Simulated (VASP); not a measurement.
Input of a VASP 6.6.1 run:

Contents of POSCAR:

```
BN
1.0
    1.8130010000     -1.8130010000      0.0000000000
    1.8130010000      0.0000000000     -1.8130010000
   10.2735514666      5.7412302667      5.7412302667
B N
6 6
Direct
    0.6146131933      0.6146131933      0.0624666667
   -0.7464701400     -0.7464701400      0.8958000000
    0.1423965267      0.1423965267      0.2291333333
    0.1979631933      0.1979631933      0.5624666667
   -0.3298201400     -0.3298201400      0.3958000000
   -0.2742534733     -0.2742534733      0.7291333333
    0.3021256933      0.3021256933      0.4374666667
    0.7743423600      0.7743423600      0.2708000000
   -0.1700909733     -0.1700909733      0.6041333333
   -0.1145243067     -0.1145243067      0.9374666667
   -0.6423076400     -0.6423076400      0.7708000000
    0.2465590267      0.2465590267      0.1041333333
```

The input INCAR.step1:

```
SYSTEM = BN
PREC = Accurate
ENCUT = 520
ISMEAR = 0
SIGMA = 0.05
LREAL = .FALSE.
LASPH = .TRUE.
NELM = 60
NBANDS = 36
GGA = PE
ALGO = Normal
EDIFF = 1E-4
LWAVE = .TRUE.
LCHARG = .FALSE.
```

INCAR.step2

```
SYSTEM = BN
PREC = Accurate
ENCUT = 520
EDIFF = 1E-7
ISMEAR = 0
SIGMA = 0.05
LREAL = .FALSE.
LASPH = .TRUE.
NELM = 60
ALGO = Normal
ISIF = 2
LWAVE = .FALSE.
LCHARG = .FALSE.
METAGGA = R2SCAN
LMIXTAU = .TRUE.
NBANDS = 36
ISTART = 1
```

The input KPOINTS:

```
regular mesh
0
G
  10 10 2
  0 0 0
```

Potentials or basis: VASP PAW PBE potentials, release 64 (B, N).

Launch:

```console
$ cat potpaw_PBE.64/B/POTCAR potpaw_PBE.64/N/POTCAR > POTCAR
$ cp INCAR.step1 INCAR
$ mpirun -np 1 vasp_std > vasp.out
$ cp INCAR.step2 INCAR
$ mpirun -np 1 vasp_std > vasp.out
```

What does it give for the pressure?

-4.2 GPa.

What does it give for the largest force?

3.287 eV/Å.

Stress tensor (GPa, compression positive):
```
 3.73  7.45  7.45
 7.45 -8.20 -7.10
 7.45 -7.10 -8.20
```

Caveat: the cell differs from its parent crystal (the part above a cut slid along it); the stress differs along the axes, from -8 to 4 GPa; the PAW data sets were made with another functional, which shifts forces and pressure a little.

Timing: the r2SCAN single point behind this (12 atoms in its input) needed 8.1 min (wall time) on one MPI rank of AMD EPYC 7R13 (Zen 3). The host was shared, so the time is rough.
